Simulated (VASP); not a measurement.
Write the native input for VASP 6.6.1 that does the following.

- Task: single point
- Functional: r2SCAN
- Potentials or basis: VASP PAW PBE potentials, release 64 (Te, Pt)
- Cutoff: 520 eV
- k mesh: 12 × 12 × 10
- Occupations: gaussian, width 0.15 eV
- Spin: no spin polarisation
- Dipole correction: no
- Further INCAR settings: ALGO = Normal; EDIFF = 1e-07; NBANDS = 24

The system is TePt.

```
Te Pt
1.0
     4.65036    0.00000    0.00000
    -2.32518    4.02733    0.00000
     0.00000    0.00000    5.44600
Te Pt
2 2
Direct
  0.33333 0.66667 0.25000
  0.66667 0.33333 0.75000
  0.00000 0.00000 0.00000
  0.00000 0.00000 0.50000
```

This cell differs from its parent crystal: strain +0.1312 x Voigt [1, 1, 0, 0, 0, 0].

One way to write it, as run:

POSCAR

```
TePt
1.0
    4.6503629870      0.0000000000      0.0000000000
   -2.3251814935      4.0273324836      0.0000000000
    0.0000000000      0.0000000000      5.4460000000
Te Pt
2 2
Direct
    0.3333333333      0.6666666667      0.2500000000
    0.6666666667      0.3333333333      0.7500000000
    0.0000000000      0.0000000000      0.0000000000
    0.0000000000      0.0000000000      0.5000000000
```

INCAR.step1

```
  PREC = Accurate
  ENCUT = 520
  ISMEAR = 0
  SIGMA = 0.15
  LREAL = False
  LASPH = True
  NELM = 80
  NBANDS = 24
  GGA = PE
  ALGO = Normal
  EDIFF = 1E-4
  LWAVE = True
  LCHARG = False
```

INCAR.step2

```
  PREC = Accurate
  ENCUT = 520
  EDIFF = 1E-7
  ISMEAR = 0
  SIGMA = 0.15
  LREAL = False
  LASPH = True
  NELM = 80
  ALGO = Normal
  ISIF = 2
  LWAVE = False
  LCHARG = True
  METAGGA = R2SCAN
  LMIXTAU = True
  LELF = True
  LVHAR = True
  NBANDS = 24
  ISTART = 1
```

KPOINTS

```
Automatic mesh
0
Gamma
  12 12 10
```

Potentials or basis: VASP PAW PBE potentials, release 64 (Te, Pt).

Run with:

```bash
$ cat potpaw_PBE.64/Te/POTCAR potpaw_PBE.64/Pt/POTCAR > POTCAR
$ cp INCAR.step1 INCAR
$ mpirun -np 1 vasp_std > vasp.out
$ cp INCAR.step2 INCAR
$ mpirun -np 1 vasp_std > vasp.out
```

It gave:

| Item | Value |
| --- | --- |
| Pressure | -12.0 GPa |
| Band gap on the k mesh | zero (bands 16 and 17 overlap by 1.54 eV) |

Caveat: the cell differs from its parent crystal (strain +0.1312 x Voigt [1, 1, 0, 0, 0, 0]); the stress differs along the axes, from -15 to -5 GPa; the PAW data sets were made with another functional, which shifts forces and pressure a little; spin-orbit coupling is left out, which moves the levels of the heavy elements.

Wall time 7.6 min on 1 thread of Intel(R) Xeon(R) 6975P-C (Granite Rapids), with other jobs on the host, peak memory 0.42 GiB.
